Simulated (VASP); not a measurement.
Set up this calculation in VASP 6.6.1, as the native input.

* Task: single point
* Functional: r2SCAN
* Potentials or basis: VASP PAW PBE potentials, release 64 (Ge_d)
* Cutoff: 520 eV
* k mesh: 10 × 10 × 10
* Occupations: gaussian, width 0.05 eV
* Spin: no spin polarisation
* Dipole correction: no
* Further INCAR settings: ALGO = Normal; EDIFF = 1e-06; NBANDS = 21

The system is Ge.

```
Ge
1.0
     0.00000    2.82877    2.89949
     2.82877    0.00000    2.89949
     2.82877    2.82877    0.00000
Ge
2
Direct
  0.50000 0.50000 0.50000
  0.75000 0.75000 0.75000
```

This cell differs from its parent crystal: strain +0.000 along x and y, +0.025 along z.

The input as run:

POSCAR

```
Ge
1.0
    0.0000000000      2.8287700000      2.8994892500
    2.8287700000      0.0000000000      2.8994892500
    2.8287700000      2.8287700000      0.0000000000
Ge
2
Direct
    0.5000000000      0.5000000000      0.5000000000
    0.7500000000      0.7500000000      0.7500000000
```

INCAR.step1

```
SYSTEM = Ge
  PREC = Accurate
  ENCUT = 520
  ISMEAR = 0
  SIGMA = 0.05
  LREAL = .False.
  LASPH = .True.
  NELM = 80
  NBANDS = 21
  GGA = PE
  ALGO = Normal
  EDIFF = 1E-4
  LWAVE = .True.
  LCHARG = .False.
```

INCAR.step2

```
SYSTEM = Ge
  PREC = Accurate
  ENCUT = 520
  EDIFF = 1E-6
  ISMEAR = 0
  SIGMA = 0.05
  LREAL = .False.
  LASPH = .True.
  NELM = 80
  ALGO = Normal
  ISIF = 2
  LWAVE = .False.
  LCHARG = .False.
  METAGGA = R2SCAN
  LMIXTAU = .True.
  NBANDS = 21
  ISTART = 1
```

KPOINTS

```
regular mesh
0
Gamma
  10 10 10
  0 0 0
```

Potentials or basis: VASP PAW PBE potentials, release 64 (Ge_d).

Command:

```console
$ cat potpaw_PBE.64/Ge_d/POTCAR > POTCAR
$ cp INCAR.step1 INCAR
$ mpirun -np 1 vasp_std > vasp.out
$ cp INCAR.step2 INCAR
$ mpirun -np 1 vasp_std > vasp.out
```

It gave:

* Pressure: -1.0 GPa
* Band gap on the k mesh: 0.09 eV

Caveat: the cell differs from its parent crystal (strain +0.000 along x and y, +0.025 along z); the PAW data sets were made with another functional, which shifts forces and pressure a little.

Wall time 6.1 min on 1 thread of Intel(R) Xeon(R) Platinum 8259CL CPU @ 2.50GHz (Skylake/Cascade Lake) (shared host), peak memory 0.22 GiB.
